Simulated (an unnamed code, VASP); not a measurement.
# One calculation of Sn, two programs

```xyz
4
Lattice="5.2561 0.0000 0.0000 -2.6280 4.5519 0.0000 0.0000 0.0000 5.6882" Properties=species:S:1:pos:R:3 pbc="T T T"
Sn    0.0000    0.0000    1.4221
Sn    0.0000    0.0000    4.2662
Sn    0.0000    3.0346    1.4221
Sn    2.6280    1.5173    4.2662
```

Alike in both runs: task relaxation of cell and atoms; functional PBE; k mesh 12 × 12 × 8; occupations gaussian, width 0.1 eV; no spin polarisation.

```csv
,VASP,unnamed code
version,VASP 6.6.1,unnamed code
potentials or method,"VASP PAW PBE potentials, release 64 (Sn_d)","scalar-relativistic, plane waves, PAW"
plane-wave cutoff (eV),600,420
valence electrons in the cell,56,56
```

VASP gave:

| Quantity | Value |
| --- | --- |
| gap on the k mesh at the Fermi level, each at its own relaxed structure (eV) | none |
| relaxed volume (Å³/atom) | 34.32 |
| relaxed length of the cell vector where the two differ most in proportion (Å) | 6.079 |

Task: Which values does the unnamed code return?

Result: gap on the k mesh at the Fermi level, each at its own relaxed structure (eV): none; relaxed volume (Å³/atom): 34.34; relaxed length of the cell vector where the two differ most in proportion (Å): 6.085.

A gap of «none» marks a metal or a gap that the smearing closes.

How long it took:

|  | VASP | unnamed code |
| --- | --- | --- |
| wall time | not given | 149 s |
| run on | 1 core | 1 thread |
| processor | virtual AMD Turin | Intel Xeon Platinum 8259CL (Skylake/Cascade Lake) |
| launch command | `mpirun -np 1 vasp_std > vasp.out` | `dft run input.yaml --threads 1 --pin off --max-ram 2560MiB --backend cpu --events-out ev --progress --plain --runs-dir out` |

Each time is that of a single run on a shared host, so it is rough. The unnamed code's time covers its whole relaxation, of 6 steps. The unnamed code was a development build. These times show the scale of the cost.
